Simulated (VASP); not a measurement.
# Cl (Fd-3m) in VASP: a series of runs

The runs below take Cl through single point, with PBE.

All numbers are computed with VASP 6.6.1; they aren't measurements. Logs are shortened: lines on timing, memory, paths and dates and some standing lists are left out, and cuts for length are marked.

### 1 The cell of the first run

Symmetry: Fd-3m, No. 227, cubic system. Conventional cell: a = 6.473 Å, b = 6.473 Å, c = 6.473 Å, α = 90.00°, β = 90.00°, γ = 90.00°. Cl (site symmetry -43m) has 4 Cl at 2.80 Å within 3.7 Å.

### 2 Single point, PBE

INCAR

```
SYSTEM = Cl
ALGO = Normal
EDIFF = 1E-6
ENCUT = 520
GGA = PE
ISIF = 2
ISMEAR = -1
LASPH = .True.
LCHARG = .True.
LELF = .True.
LREAL = .False.
LVHAR = .True.
LWAVE = .False.
NBANDS = 14
NELM = 100
PREC = Accurate
SIGMA = 0.08
```

KPOINTS

```
k-points
0
Gamma
  14 14 14
  0 0 0
```

POSCAR

```
Cl
1.0
    0.0000000000      3.2364663573      3.2364663573
    3.2364663573      0.0000000000      3.2364663573
    3.2364663573      3.2364663573      0.0000000000
Cl
2
Direct
    0.0000000000      0.0000000000      0.0000000000
    0.2500000000      0.2500000000      0.2500000000
```

Potentials or basis: VASP PAW PBE potentials, release 64 (Cl).

Started as:

```console
$ cat potpaw_PBE.64/Cl/POTCAR > POTCAR
$ mpirun -np 1 vasp_std > vasp.out
```

OUTCAR:

```text
SYSTEM = Cl
   EDIFF = 1E-6
   ENCUT = 520
   GGA = PE
   ISIF = 2
   ISMEAR = -1
   LASPH = .True.
   LREAL = .False.
   NELM = 100
   PREC = Accurate

 ion  position               nearest neighbor table
   1  0.000  0.000  0.000-
   2  0.250  0.250  0.250-

  LATTYP: Found a face centered cubic cell.
 ALAT       =     6.4729327146

  Lattice vectors:

 A1 = (   0.0000000000,   3.2364663573,   3.2364663573)
 A2 = (   3.2364663573,   0.0000000000,   3.2364663573)
 A3 = (   3.2364663573,   3.2364663573,   0.0000000000)

Analysis of symmetry for initial positions (statically):
=====================================================================
 Subroutine PRICEL returns:
 Original cell was already a primitive cell.

 Routine SETGRP: Setting up the symmetry group for a
 face centered cubic supercell.

 Subroutine GETGRP returns: Found 48 space group operations
 (whereof 24 operations were pure point group operations)
 out of a pool of 48 trial point group operations.

The static configuration has the point symmetry T_d .
 The point group associated with its full space group is O_h .

Analysis of symmetry for dynamics (positions and initial velocities):
=====================================================================
 Subroutine PRICEL returns:
 Original cell was already a primitive cell.

 Routine SETGRP: Setting up the symmetry group for a
 face centered cubic supercell.

 Subroutine GETGRP returns: Found 48 space group operations
 (whereof 24 operations were pure point group operations)
 out of a pool of 48 trial point group operations.

The dynamic configuration has the point symmetry T_d .
 The point group associated with its full space group is O_h .

 Subroutine INISYM returns: Found 48 space group operations
 (whereof 24 operations are pure point group operations),
 and found     1 'primitive' translations

----------------------------------------------------------------------------------------

                                     Primitive cell

  volume of cell :      67.8021

  direct lattice vectors                    reciprocal lattice vectors
     0.000000000  3.236466357  3.236466357    -0.154489479  0.154489479  0.154489479
     3.236466357  0.000000000  3.236466357     0.154489479 -0.154489479  0.154489479
     3.236466357  3.236466357  0.000000000     0.154489479  0.154489479 -0.154489479

  length of vectors
     4.577054617  4.577054617  4.577054617     0.267583626  0.267583626  0.267583626

  position of ions in fractional coordinates (direct lattice)
     0.000000000  0.000000000  0.000000000
     0.250000000  0.250000000  0.250000000

  ion indices of the primitive-cell ions
   primitive index   ion index
                 1           1
                 2           2

----------------------------------------------------------------------------------------

 KPOINTS: k-points

Automatic generation of k-mesh.
 Grid dimensions read from file:
 generate k-points for:   14   14   14

 Generating k-lattice:

  Cartesian coordinates                     Fractional coordinates (reciprocal lattice)
    -0.011034963  0.011034963  0.011034963     0.071428571  0.000000000  0.000000000
     0.011034963 -0.011034963  0.011034963     0.000000000  0.071428571  0.000000000
     0.011034963  0.011034963 -0.011034963     0.000000000  0.000000000  0.071428571

  Length of vectors
     0.019113116  0.019113116  0.019113116

  Shift w.r.t. Gamma in fractional coordinates (k-lattice)
     0.000000000  0.000000000  0.000000000

 Subroutine IBZKPT returns following result:
 ===========================================

 Found    104 irreducible k-points:

 Following reciprocal coordinates:
            Coordinates               Weight
  0.000000  0.000000  0.000000      1.000000
  0.071429  0.000000  0.000000      8.000000
  0.142857  0.000000  0.000000      8.000000
  0.214286  0.000000  0.000000      8.000000
  0.285714  0.000000  0.000000      8.000000
  0.357143  0.000000  0.000000      8.000000
[... 16 lines left out ...]
  0.214286  0.142857  0.000000     24.000000
  0.285714  0.142857  0.000000     24.000000
 [... further k-points ...]
   k-points           NKPTS =    104   k-points in BZ     NKDIM =    104   number of bands    NBANDS=     14
   number of dos      NEDOS =    301   number of ions     NIONS =      2
   total plane-waves  NPLWV =  46656
   dimension x,y,z NGX =    36 NGY =   36 NGZ =   36
   dimension x,y,z NGXF=    72 NGYF=   72 NGZF=   72
   ions per type =               2
   NGX,Y,Z   is equivalent  to a cutoff of  13.08, 13.08, 13.08 a.u.
   NGXF,Y,Z  is equivalent  to a cutoff of  26.15, 26.15, 26.15 a.u.
 SYSTEM =  Cl
   PREC   = accura    normal or accurate (medium, high low for compatibility)
   ISTART =      0    job   : 0-new  1-cont  2-samecut
   ICHARG =      2    charge: 1-file 2-atom 10-const
   ISPIN  =      1    spin polarized calculation?
   LNONCOLLINEAR =      F non collinear calculations
   LSORBIT =      F    spin-orbit coupling
   LASPH  =      T    aspherical Exc in radial PAW
   ENCUT  =  520.0 eV  38.22 Ry    6.18 a.u.   8.51  8.51  8.51*2*pi/ulx,y,z
   NELM   =    100;   NELMIN=  2; NELMDL= -5     # of ELM steps
   EDIFF  = 0.1E-05   stopping-criterion for ELM
   LREAL  =      F    real-space projection
   EDIFFG = 0.1E-04   stopping-criterion for IOM
   NSW    =      0    number of steps for IOM
   IBRION =     -1    ionic relax: 0-MD 1-quasi-New 2-CG
   NFREE  =      0    steps in history (QN), initial steepest desc. (CG)
   ISIF   =      2    stress and relaxation
   ISYM   =      2    0-nonsym 1-usesym 2-fastsym
   POTIM  = 0.5000    time-step for ionic-motion
   TEBEG  =    0.0;   TEEND  =   0.0 temperature during run
   PSTRESS=    0.0 pullay stress
   NELECT =      14.0000    total number of electrons
   NUPDOWN=      -1.0000    fix difference up-down
   EMIN   =  10.00;   EMAX   =-10.00  energy-range for DOS
   EFERMI =   0.00;   METHOD = LEGACY
   ISMEAR =    -1;   SIGMA  =   0.08  broadening in eV -4-tet -1-fermi 0-gaus
   EFERMI_NEDOS =   21; number of points for ismear=-14 and -15
   IALGO  =     38    algorithm
   IMIX   =      4    mixing-type and parameters
     AMIX     =   0.40;   BMIX     =  1.00
     AMIX_MAG =   1.60;   BMIX_MAG =  1.00
  volume/ion in A,a.u.               =      33.90       228.78
  Fermi-wavevector in a.u.,A,eV,Ry     =   0.967616  1.828529 12.738875  0.936281
  Thomas-Fermi vector in A             =   2.097517
   LORBIT       =      0    0 simple, 1 ext, 2 COOP (PROOUT), +10 PAW based schemes
   GGA     = PE    functional components
   LHFCALC =     F    Hartree Fock is set to
   AEXX    =    0.0000 exact exchange contribution
   IVDW    =     0    specifies the selected vdW correction
   LEPSILON=     F    determine dielectric tensor
   LRPA    =     F    only Hartree local field effects (RPA)
 non-spin polarized calculation
  energy-cutoff  :      520.00
  volume of cell :       67.80
 maximum number of plane-waves:      1850
 NGX is ok and might be reduce to    36
   NGX = 17   NGY = 17   NGZ = 17

 number of electron      13.9999999 magnetization

 Free energy of the ion-electron system (eV)
  ---------------------------------------------------
  ext. energy  EPLUGINS =         0.00000000
  ---------------------------------------------------
  free energy    TOTEN  =        -2.03136962 eV

  energy without entropy =       -1.92434775  energy(sigma->0) =       -1.97785868

 E-fermi :  -1.3560     XC(G=0):  -7.0427

 val. band max:       -1.3623433838   @ k =   0.4286   0.2857   0.0714
 cond. band min:      -1.3531662746   @ k =  -0.2143   0.3571   0.1429
 fundamental gap:      0.0091771092
 Fermi energy:        -1.3560199026

 k-point     1 :       0.0000    0.0000    0.0000
  band No.  band energies     occupation
      1     -16.3950      2.00000
      2     -14.0338      2.00000
      3      -4.0123      2.00000
      4      -4.0123      2.00000
      5      -4.0123      2.00000
      6      -2.1811      1.99993
      7      -2.1811      1.99993
      8      -2.1811      1.99993
      9       5.0886      0.00000
     10       9.2603      0.00000
     11       9.2603      0.00000
     12      10.7795      0.00000
     13      10.7795      0.00000
     14      10.7795      0.00000

 k-point     2 :       0.0714    0.0000    0.0000
  band No.  band energies     occupation
      1     -16.3761      2.00000
      2     -14.0612      2.00000
      3      -4.0372      2.00000
      4      -4.0372      2.00000
      5      -4.0323      2.00000
      6      -2.1601      1.99991
      7      -2.1490      1.99990
      8      -2.1490      1.99990
      9       5.1911      0.00000
     10       9.1450      0.00000
     11       9.1450      0.00000
     12      10.6918      0.00000
     13      11.0048      0.00000
     14      11.0048      0.00000

 k-point     3 :       0.1429    0.0000    0.0000
  band No.  band energies     occupation
      1     -16.3208      2.00000
      2     -14.1402      2.00000
      3      -4.1027      2.00000
      4      -4.1027      2.00000
      5      -4.0918      2.00000
      6      -2.0922      1.99980
      7      -2.0635      1.99971
      8      -2.0635      1.99971
      9       5.4766      0.00000
     10       8.9406      0.00000
     11       8.9406      0.00000
     12      10.4887      0.00000
     13      11.5127      0.00000
     14      11.5127      0.00000
[... 324 lines left out ...]
 k-point    23 :       0.2143    0.1429    0.0000
  band No.  band energies     occupation
      1     -16.2284      2.00000
      2     -14.2680      2.00000
      3      -4.3287      2.00000
      4      -4.3136      2.00000
      5      -3.8480      2.00000
      6      -2.3702      1.99999
      7      -1.7904      1.99127
      8      -1.7827      1.99039
      9       5.9207      0.00000
     10       7.9779      0.00000
     11       9.5540      0.00000
     12      11.1132      0.00000
     13      11.4740      0.00000
     14      11.5981      0.00000

 k-point    24 :       0.2857    0.1429    0.0000
  band No.  band energies     occupation
      1     -16.1326      2.00000
      2     -14.3957      2.00000
      3      -4.4635      2.00000
      4      -4.3974      2.00000
      5      -3.8433      2.00000
      6      -2.3312      1.99999
      7      -1.6734      1.96287
      8      -1.6349      1.94060
      9       6.3074      0.00000
     10       7.8127      0.00000
     11       9.5089      0.00000
     12      10.7207      0.00000
     13      11.2126      0.00000
     14      11.6384      0.00000

 [... further k-points ...]

------------------------ aborting loop because EDIFF is reached ----------------------------------------

  FORCE on cell =-STRESS in cart. coord.  units (eV):
  Direction    XX          YY          ZZ          XY          YZ          ZX
  --------------------------------------------------------------------------------------
  -------------------------------------------------------------------------------------
  Total       -0.0242836     -0.0242836     -0.0242836      0.0000000     -0.0000000     -0.0000000
  in kB       -0.5738257     -0.5738257     -0.5738257      0.0000000     -0.0000000     -0.0000000
  external PRESSURE =      -0.5738257 kB  Pullay stress =       0.0000000 kB

 VOLUME and BASIS-vectors are now :
 -----------------------------------------------------------------------------
  energy-cutoff  :      520.00
  volume of cell :       67.80
      direct lattice vectors                 reciprocal lattice vectors
     0.000000000  3.236466357  3.236466357    -0.154489479  0.154489479  0.154489479
     3.236466357  0.000000000  3.236466357     0.154489479 -0.154489479  0.154489479
     3.236466357  3.236466357  0.000000000     0.154489479  0.154489479 -0.154489479

 POSITION                                       TOTAL-FORCE (eV/Angst)
 -----------------------------------------------------------------------------------
      0.00000      0.00000      0.00000        -0.000000     -0.000000     -0.000000
      1.61823      1.61823      1.61823         0.000000      0.000000      0.000000
 -----------------------------------------------------------------------------------
    total drift:                                0.000000      0.000000      0.000000

  FREE ENERGIE OF THE ION-ELECTRON SYSTEM (eV)
  ---------------------------------------------------
  free  energy   TOTEN  =        -2.0313696179 eV

  energy  without entropy=       -1.9243477483  energy(sigma->0) =       -1.97785868
```

Wall time 1.7 min (1 thread of Intel Xeon 8259CL, shared host); peak memory 0.23 GiB.

Results:

```
Free energy            : -2.0314 eV
Pressure               : -0.1 GPa
Band gap on the k mesh : zero (bands 7 and 8 overlap by 1.16 eV)
```

Levels at points of the mesh, in eV from the Fermi level:
```csv
k point,band 3,band 4,band 5,band 6,band 7,band 8,band 9,band 10,band 11,band 12
"(0.00, 0.00, 0.00)",-2.66,-2.66,-2.66,-0.83,-0.83,-0.83,6.44,10.62,10.62,12.14
"(0.50, 0.00, 0.00)",-3.13,-3.05,-3.05,-0.30,-0.30,-0.15,8.77,9.40,10.33,10.33
"(0.50, 0.50, 0.00)",-3.47,-3.47,-1.76,-1.76,0.33,0.33,8.31,8.31,12.23,12.23
```

### 3 Single point, PBE

INCAR

```
PREC = Accurate
ENCUT = 520
EDIFF = 1E-6
ISMEAR = -1
SIGMA = 0.08
LREAL = False
LASPH = True
NELM = 60
ALGO = Normal
ISIF = 2
LWAVE = False
LCHARG = False
GGA = PE
NBANDS = 14
```

KPOINTS

```
Automatic mesh
0
Gamma
  20 20 20
```

POSCAR is that of step 2.

Potentials or basis: VASP PAW PBE potentials, release 64 (Cl).

Started as:

```console
$ cat potpaw_PBE.64/Cl/POTCAR > POTCAR
$ mpirun -np 1 vasp_std > vasp.out
```

OUTCAR:

```text
PREC = Accurate
   ENCUT = 520
   EDIFF = 1E-6
   ISMEAR = -1
   LREAL = False
   LASPH = True
   NELM = 60
   ISIF = 2
   GGA = PE

 ion  position               nearest neighbor table
   1  0.000  0.000  0.000-
   2  0.250  0.250  0.250-

  LATTYP: Found a face centered cubic cell.
 ALAT       =     6.4729327146

  Lattice vectors:

 A1 = (   0.0000000000,   3.2364663573,   3.2364663573)
 A2 = (   3.2364663573,   0.0000000000,   3.2364663573)
 A3 = (   3.2364663573,   3.2364663573,   0.0000000000)

Analysis of symmetry for initial positions (statically):
=====================================================================
 Subroutine PRICEL returns:
 Original cell was already a primitive cell.

 Routine SETGRP: Setting up the symmetry group for a
 face centered cubic supercell.

 Subroutine GETGRP returns: Found 48 space group operations
 (whereof 24 operations were pure point group operations)
 out of a pool of 48 trial point group operations.

[... 174 lines left out ...]
      2     -14.0338      2.00000
      3      -4.0123      2.00000
      4      -4.0123      2.00000
      5      -4.0123      2.00000
      6      -2.1811      1.99993
      7      -2.1811      1.99993
      8      -2.1811      1.99993
      9       5.0886      0.00000
     10       9.2603      0.00000
     11       9.2603      0.00000
     12      10.7795      0.00000
     13      10.7795      0.00000
     14      10.7795      0.00000
[... 377 lines left out ...]
      1     -15.9834      2.00000
      2     -14.5862      2.00000
      3      -4.5309      2.00000
      4      -4.3394      2.00000
      5      -4.2345      2.00000
      6      -1.8006      1.99231
      7      -1.7410      1.98388
      8      -1.5527      1.84239
      9       6.8352      0.00000
     10       8.6413      0.00000
     11       8.6714      0.00000
     12       9.2490      0.00000
     13      11.2461      0.00000
     14      11.5158      0.00000

 [... further k-points ...]

------------------------ aborting loop because EDIFF is reached ----------------------------------------

  FORCE on cell =-STRESS in cart. coord.  units (eV):
  Direction    XX          YY          ZZ          XY          YZ          ZX
  --------------------------------------------------------------------------------------
  -------------------------------------------------------------------------------------
  Total       -0.0243274     -0.0243274     -0.0243274      0.0000000      0.0000000     -0.0000000
  in kB       -0.5748619     -0.5748619     -0.5748619      0.0000000      0.0000000     -0.0000000
  external PRESSURE =      -0.5748619 kB  Pullay stress =       0.0000000 kB

 VOLUME and BASIS-vectors are now :
 -----------------------------------------------------------------------------
  energy-cutoff  :      520.00
  volume of cell :       67.80
      direct lattice vectors                 reciprocal lattice vectors
     0.000000000  3.236466357  3.236466357    -0.154489479  0.154489479  0.154489479
     3.236466357  0.000000000  3.236466357     0.154489479 -0.154489479  0.154489479
     3.236466357  3.236466357  0.000000000     0.154489479  0.154489479 -0.154489479

 POSITION                                       TOTAL-FORCE (eV/Angst)
 -----------------------------------------------------------------------------------
      0.00000      0.00000      0.00000        -0.000000      0.000000     -0.000000
      1.61823      1.61823      1.61823         0.000000     -0.000000      0.000000
 -----------------------------------------------------------------------------------
    total drift:                                0.000000      0.000000      0.000000

  FREE ENERGIE OF THE ION-ELECTRON SYSTEM (eV)
  ---------------------------------------------------
  free  energy   TOTEN  =        -2.0313697061 eV

  energy  without entropy=       -1.9243489680  energy(sigma->0) =       -1.97785934
```

stdout:

```text
POSCAR found type information on POSCAR Cl
 POSCAR found :  1 types and       2 ions
 scaLAPACK will be used
 LDA part: xc-table for (Slater+PW92), standard interpolation
 POSCAR, INCAR and KPOINTS ok, starting setup
 FFT: planning ... GRIDC
 FFT: planning ... GRID_SOFT
 FFT: planning ... GRID
 WAVECAR not read
 entering main loop
```

Run time: 3.7 min. Hardware: 1 thread of Intel Xeon 8259CL, shared host; peak memory 0.32 GiB.

What came out:

- Free energy: -2.0314 eV
- Pressure: -0.1 GPa
- Band gap on the k mesh: zero (bands 7 and 8 overlap by 1.16 eV)

Levels at points of the mesh, in eV from the Fermi level:
```csv
k point,band 4,band 5,band 6,band 7,band 8,band 9,band 10,band 11
"(0.00, 0.00, 0.00)",-2.66,-2.66,-0.83,-0.83,-0.83,6.44,10.62,10.62
"(0.50, 0.00, 0.00)",-3.05,-3.05,-0.30,-0.30,-0.15,8.77,9.40,10.33
"(0.50, 0.50, 0.00)",-3.47,-1.76,-1.76,0.33,0.33,8.31,8.31,12.23
```
